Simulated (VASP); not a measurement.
# Co in VASP: single point with PBE

Aim: the single point of Co with PBE.

Everything below comes from runs of VASP 6.6.1. Logs are shortened: lines on timing, memory, paths and dates and some standing lists are left out, and cuts for length are marked.

**1. The cell of the first run**

The cell holds a slab with vacuum, 3 atoms: a = 2.500 Å, b = 2.500 Å, c = 17.082 Å, α = 90.00°, β = 90.00°, γ = 120.00°.

**2. Single point, PBE, collinear spin, ferromagnetic start**

INCAR

```
SYSTEM = Co
PREC = Accurate
ENCUT = 520
EDIFF = 1E-6
ISMEAR = -1
SIGMA = 0.03
LREAL = .FALSE.
LASPH = .TRUE.
NELM = 200
ALGO = Normal
ISIF = 2
LWAVE = .FALSE.
LCHARG = .TRUE.
ISPIN = 2
MAGMOM = 1.8 1.8 1.8
LORBIT = 11
LMAXMIX = 4
GGA = PE
LELF = .TRUE.
LVHAR = .TRUE.
NBANDS = 24
GGA_COMPAT = .FALSE.
NELMDL = -8
```

KPOINTS

```
Automatic mesh
0
G
  5 5 1
  0 0 0
```

POSCAR

```
Co
1.0
    2.5000000000      0.0000000000      0.0000000000
   -1.2500000000      2.1650640000      0.0000000000
    0.0000000000      0.0000000000     17.0824830000
Co
3
Direct
    0.9964630000      0.9965560000      0.3831620000
    0.3264520000      0.6662370000      0.4968290000
    0.6699700000      0.3339420000      0.6213970000
```

Potentials or basis: VASP PAW PBE potentials, release 64 (Co).

Command:

```
> cat potpaw_PBE.64/Co/POTCAR > POTCAR
> mpirun -np 1 vasp_std > vasp.out
```

OUTCAR:

```text
SYSTEM = Co
   PREC = Accurate
   ENCUT = 520
   EDIFF = 1E-6
   ISMEAR = -1
   LREAL = .FALSE.
   LASPH = .TRUE.
   NELM = 200
   ISIF = 2
   ISPIN = 2
   LORBIT = 11
   GGA = PE
   NELMDL = -8

 ion  position               nearest neighbor table
   1  0.996  0.997  0.383-   2 2.41   2 2.42   2 2.42
   2  0.326  0.666  0.497-   1 2.41   1 2.42   1 2.42   3 2.56   3 2.57   3 2.58
   3  0.670  0.334  0.621-   2 2.56   2 2.57   2 2.58

  LATTYP: Found a hexagonal cell.
 ALAT       =     2.5000000000
 C/A-ratio  =     6.8329932000

  Lattice vectors:

 A1 = (   2.5000000000,   0.0000000000,   0.0000000000)
 A2 = (  -1.2500000000,   2.1650640000,   0.0000000000)
 A3 = (   0.0000000000,   0.0000000000,  17.0824830000)

Analysis of symmetry for initial positions (statically):
=====================================================================
 Subroutine PRICEL returns:
 Original cell was already a primitive cell.

 Routine SETGRP: Setting up the symmetry group for a
 hexagonal supercell.

 Subroutine GETGRP returns: Found  1 space group operations
 (whereof  1 operations were pure point group operations)
 out of a pool of 24 trial point group operations.

The static configuration has the point symmetry C_1 .

Analysis of symmetry for dynamics (positions and initial velocities):
=====================================================================
 Subroutine PRICEL returns:
 Original cell was already a primitive cell.

 Routine SETGRP: Setting up the symmetry group for a
 hexagonal supercell.

 Subroutine GETGRP returns: Found  1 space group operations
 (whereof  1 operations were pure point group operations)
 out of a pool of 24 trial point group operations.

The dynamic configuration has the point symmetry C_1 .

Analysis of structural, dynamic, and magnetic symmetry:
=====================================================================
 Subroutine PRICEL returns:
 Original cell was already a primitive cell.

 Routine SETGRP: Setting up the symmetry group for a
 hexagonal supercell.

 Subroutine GETGRP returns: Found  1 space group operations
 (whereof  1 operations were pure point group operations)
 out of a pool of 24 trial point group operations.

The overall configuration has the point symmetry C_1 .

 Subroutine INISYM returns: Found  1 space group operations
 (whereof  1 operations are pure point group operations),
 and found     1 'primitive' translations

----------------------------------------------------------------------------------------

                                     Primitive cell

  volume of cell :      92.4617

  direct lattice vectors                    reciprocal lattice vectors
     2.500000000  0.000000000  0.000000000     0.400000000  0.230940055  0.000000000
    -1.250000000  2.165064000  0.000000000     0.000000000  0.461880111  0.000000000
     0.000000000  0.000000000 17.082483000     0.000000000  0.000000000  0.058539499

  length of vectors
     2.500000000  2.500000425 17.082483000     0.461880189  0.461880111  0.058539499

  position of ions in fractional coordinates (direct lattice)
     0.996463000  0.996556000  0.383162000
     0.326452000  0.666237000  0.496829000
     0.669970000  0.333942000  0.621397000

  ion indices of the primitive-cell ions
   primitive index   ion index
                 1           1
                 2           2
                 3           3

----------------------------------------------------------------------------------------

 KPOINTS: Automatic mesh

Automatic generation of k-mesh.
 Grid dimensions read from file:
 generate k-points for:    5    5    1

 Generating k-lattice:

  Cartesian coordinates                     Fractional coordinates (reciprocal lattice)
     0.080000000  0.046188011  0.000000000     0.200000000 -0.000000000  0.000000000
     0.000000000  0.092376022  0.000000000     0.000000000  0.200000000  0.000000000
     0.000000000  0.000000000  0.058539499     0.000000000  0.000000000  1.000000000

  Length of vectors
     0.092376038  0.092376022  0.058539499

  Shift w.r.t. Gamma in fractional coordinates (k-lattice)
     0.000000000  0.000000000  0.000000000

 Subroutine IBZKPT returns following result:
 ===========================================

 Found     13 irreducible k-points:

 Following reciprocal coordinates:
            Coordinates               Weight
  0.000000  0.000000  0.000000      1.000000
  0.200000  0.000000  0.000000      2.000000
  0.000000  0.200000  0.000000      2.000000
 -0.200000  0.200000  0.000000      2.000000
  0.400000  0.000000  0.000000      2.000000
  0.000000  0.400000  0.000000      2.000000
 -0.400000  0.400000  0.000000      2.000000
  0.200000  0.200000  0.000000      2.000000
 -0.200000  0.400000  0.000000      2.000000
 -0.400000  0.200000  0.000000      2.000000
  0.400000  0.200000  0.000000      2.000000
 -0.200000 -0.400000  0.000000      2.000000
  0.400000  0.400000  0.000000      2.000000
   k-points           NKPTS =     13   k-points in BZ     NKDIM =     13   number of bands    NBANDS=     24
   number of dos      NEDOS =    301   number of ions     NIONS =      3
   total plane-waves  NPLWV =  51200
   dimension x,y,z NGX =    20 NGY =   20 NGZ =  128
   dimension x,y,z NGXF=    40 NGYF=   40 NGZF=  256
   ions per type =               3
   NGX,Y,Z   is equivalent  to a cutoff of  13.30, 13.30, 12.46 a.u.
   NGXF,Y,Z  is equivalent  to a cutoff of  26.60, 26.60, 24.91 a.u.
 SYSTEM =  Co
   PREC   = accura    normal or accurate (medium, high low for compatibility)
   ISTART =      0    job   : 0-new  1-cont  2-samecut
   ICHARG =      2    charge: 1-file 2-atom 10-const
   ISPIN  =      2    spin polarized calculation?
   LNONCOLLINEAR =      F non collinear calculations
   LSORBIT =      F    spin-orbit coupling
   LASPH  =      T    aspherical Exc in radial PAW
   ENCUT  =  520.0 eV  38.22 Ry    6.18 a.u.   4.65  4.65 31.76*2*pi/ulx,y,z
   NELM   =    200;   NELMIN=  2; NELMDL= -8     # of ELM steps
   EDIFF  = 0.1E-05   stopping-criterion for ELM
   LREAL  =      F    real-space projection
   EDIFFG = 0.1E-04   stopping-criterion for IOM
   NSW    =      0    number of steps for IOM
   IBRION =     -1    ionic relax: 0-MD 1-quasi-New 2-CG
   NFREE  =      0    steps in history (QN), initial steepest desc. (CG)
   ISIF   =      2    stress and relaxation
   ISYM   =      2    0-nonsym 1-usesym 2-fastsym
   POTIM  = 0.5000    time-step for ionic-motion
   TEBEG  =    0.0;   TEEND  =   0.0 temperature during run
   PSTRESS=    0.0 pullay stress
   NELECT =      27.0000    total number of electrons
   NUPDOWN=      -1.0000    fix difference up-down
   EMIN   =  10.00;   EMAX   =-10.00  energy-range for DOS
   EFERMI =   0.00;   METHOD = LEGACY
   ISMEAR =    -1;   SIGMA  =   0.03  broadening in eV -4-tet -1-fermi 0-gaus
   EFERMI_NEDOS =   21; number of points for ismear=-14 and -15
   IALGO  =     38    algorithm
   IMIX   =      4    mixing-type and parameters
     AMIX     =   0.40;   BMIX     =  1.00
     AMIX_MAG =   1.60;   BMIX_MAG =  1.00
  volume/ion in A,a.u.               =      30.82       207.99
  Fermi-wavevector in a.u.,A,eV,Ry     =   1.086114  2.052458 16.050033  1.179644
  Thomas-Fermi vector in A             =   2.222244
   LORBIT       =     11    0 simple, 1 ext, 2 COOP (PROOUT), +10 PAW based schemes
   GGA     = PE    functional components
   LHFCALC =     F    Hartree Fock is set to
   AEXX    =    0.0000 exact exchange contribution
   IVDW    =     0    specifies the selected vdW correction
   LEPSILON=     F    determine dielectric tensor
   LRPA    =     F    only Hartree local field effects (RPA)
 spin polarized calculation
  energy-cutoff  :      520.00
  volume of cell :       92.46
 maximum number of plane-waves:      2511
   NGX =  9   NGY =  9   NGZ = 63

 number of electron      26.9999993 magnetization       5.1606337

 Free energy of the ion-electron system (eV)
  ---------------------------------------------------
  ext. energy  EPLUGINS =         0.00000000
  ---------------------------------------------------
  free energy    TOTEN  =       -19.49433632 eV

  energy without entropy =      -19.48492152  energy(sigma->0) =      -19.48962892

 E-fermi :   0.6858     XC(G=0):  -5.8796

 val. band max:        0.6635543081   @ k =  -0.2000  -0.4000   0.0000
 cond. band min:       0.8195161696   @ k =  -0.2000   0.4000   0.0000
 fundamental gap:      0.1559618615
 Fermi energy:         0.6857752424

 spin component 1

 k-point     1 :       0.0000    0.0000    0.0000
  band No.  band energies     occupation
      1      -7.4937      1.00000
      2      -5.6009      1.00000
      3      -4.4982      1.00000
      4      -2.2246      1.00000
      5      -2.0190      1.00000
      6      -2.0009      1.00000
[... 16 lines left out ...]
     23       9.2180      0.00000
     24       9.7779      0.00000

 k-point     2 :       0.2000    0.0000    0.0000
  band No.  band energies     occupation
      1      -6.2176      1.00000
      2      -4.5039      1.00000
      3      -3.6575      1.00000
      4      -2.7150      1.00000
      5      -2.4683      1.00000
      6      -2.1174      1.00000
[... 16 lines left out ...]
     23      10.4854      0.00000
     24      10.8053      0.00000

 k-point     3 :       0.0000    0.2000    0.0000
  band No.  band energies     occupation
      1      -6.2178      1.00000
      2      -4.5047      1.00000
      3      -3.6608      1.00000
      4      -2.7133      1.00000
      5      -2.4670      1.00000
      6      -2.1134      1.00000
[... 16 lines left out ...]
     23      10.4853      0.00000
     24      10.8052      0.00000
[... 217 lines left out ...]
 k-point    12 :      -0.2000   -0.4000    0.0000
  band No.  band energies     occupation
      1      -3.7764      1.00000
      2      -3.4834      1.00000
      3      -3.2682      1.00000
      4      -3.0148      1.00000
      5      -2.6558      1.00000
      6      -2.3503      1.00000
[... 16 lines left out ...]
     23      11.5404      0.00000
     24      11.8955      0.00000

 k-point    13 :       0.4000    0.4000    0.0000
  band No.  band energies     occupation
      1      -3.7756      1.00000
      2      -3.4836      1.00000
      3      -3.2662      1.00000
      4      -3.0155      1.00000
      5      -2.6552      1.00000
      6      -2.3490      1.00000
[... 16 lines left out ...]
     23      11.5501      0.00000
     24      11.8975      0.00000
 Fermi energy:         0.6857752424

 spin component 2

 k-point     1 :       0.0000    0.0000    0.0000
  band No.  band energies     occupation
      1      -7.4284      1.00000
      2      -5.4594      1.00000
      3      -3.7698      1.00000
      4      -0.8464      1.00000
      5      -0.3938      1.00000
      6      -0.2433      1.00000
[... 16 lines left out ...]
     23       9.2235      0.00000
     24      10.0362      0.00000

 k-point     2 :       0.2000    0.0000    0.0000
  band No.  band energies     occupation
      1      -6.1248      1.00000
      2      -4.2664      1.00000
      3      -2.7464      1.00000
      4      -1.2784      1.00000
      5      -0.9300      1.00000
      6      -0.7016      1.00000
[... 16 lines left out ...]
     23      10.5006      0.00000
     24      10.9729      0.00000

 k-point     3 :       0.0000    0.2000    0.0000
  band No.  band energies     occupation
      1      -6.1249      1.00000
      2      -4.2669      1.00000
      3      -2.7486      1.00000
      4      -1.2740      1.00000
      5      -0.9293      1.00000
      6      -0.7014      1.00000
[... 16 lines left out ...]
     23      10.5005      0.00000
     24      10.9730      0.00000
[... 217 lines left out ...]
 k-point    12 :      -0.2000   -0.4000    0.0000
  band No.  band energies     occupation
      1      -2.5267      1.00000
      2      -2.3402      1.00000
      3      -1.9581      1.00000
      4      -1.7834      1.00000
      5      -1.3230      1.00000
      6      -0.9192      1.00000
[... 16 lines left out ...]
     23      11.7891      0.00000
     24      12.2002      0.00000

 k-point    13 :       0.4000    0.4000    0.0000
  band No.  band energies     occupation
      1      -2.5273      1.00000
      2      -2.3393      1.00000
      3      -1.9561      1.00000
      4      -1.7831      1.00000
      5      -1.3242      1.00000
      6      -0.9151      1.00000
[... 16 lines left out ...]
     23      11.7976      0.00000
     24      12.2031      0.00000

------------------------ aborting loop because EDIFF is reached ----------------------------------------

  FORCE on cell =-STRESS in cart. coord.  units (eV):
  Direction    XX          YY          ZZ          XY          YZ          ZX
  --------------------------------------------------------------------------------------
  -------------------------------------------------------------------------------------
  Total       -1.9479093     -1.9657249     -1.3202745     -0.0061558     -0.0275520      0.0127110
  in kB      -33.7534038    -34.0621127    -22.8777379     -0.1066670     -0.4774215      0.2202570
  external PRESSURE =     -30.2310848 kB  Pullay stress =       0.0000000 kB

 VOLUME and BASIS-vectors are now :
 -----------------------------------------------------------------------------
  energy-cutoff  :      520.00
  volume of cell :       92.46
      direct lattice vectors                 reciprocal lattice vectors
     2.500000000  0.000000000  0.000000000     0.400000000  0.230940055  0.000000000
    -1.250000000  2.165064000  0.000000000     0.000000000  0.461880111  0.000000000
     0.000000000  0.000000000 17.082483000     0.000000000  0.000000000  0.058539499

 POSITION                                       TOTAL-FORCE (eV/Angst)
 -----------------------------------------------------------------------------------
      1.24546      2.15761      6.54536        -0.017526      0.011897      0.070764
     -0.01667      1.44245      8.48707         0.027535     -0.009691      0.485496
      1.25750      0.72301     10.61500        -0.010009     -0.002206     -0.556260
 -----------------------------------------------------------------------------------
    total drift:                               -0.000026      0.000275      0.000867

  FREE ENERGIE OF THE ION-ELECTRON SYSTEM (eV)
  ---------------------------------------------------
  free  energy   TOTEN  =       -19.4943363189 eV

  energy  without entropy=      -19.4849215172  energy(sigma->0) =      -19.48962892

 total charge

# of ion       s       p       d       tot
------------------------------------------
    1        0.478   0.405   7.260   8.143
    2        0.483   0.510   7.252   8.245
    3        0.459   0.366   7.227   8.052
--------------------------------------------------
tot          1.420   1.281  21.739  24.441

 magnetization (x)

# of ion       s       p       d       tot
------------------------------------------
    1       -0.012  -0.031   1.772   1.729
    2       -0.009  -0.032   1.800   1.759
    3       -0.016  -0.034   1.803   1.753
--------------------------------------------------
tot         -0.037  -0.097   5.375   5.241
```

Wall time 2.5 min (1 thread of Intel Xeon 8481C, shared host); peak memory 0.26 GiB.

What came out:

- Free energy: -19.4943 eV
- Largest force: 0.556 eV/Å
- Net moment: 5.16 μB per cell
- Site moments: Co +1.73, +1.76, +1.75 μB
- Valence electrons inside the program's atomic spheres: Co 8.14, 8.24, 8.05

Forces on the atoms (eV/Å):
```
Co  -0.018  0.012  0.071
Co   0.028 -0.010  0.485
Co  -0.010 -0.002 -0.556
```

Caveat: the k points lie up to 0.58 Å⁻¹ apart; there is no dipole correction, which matters where the two faces differ.
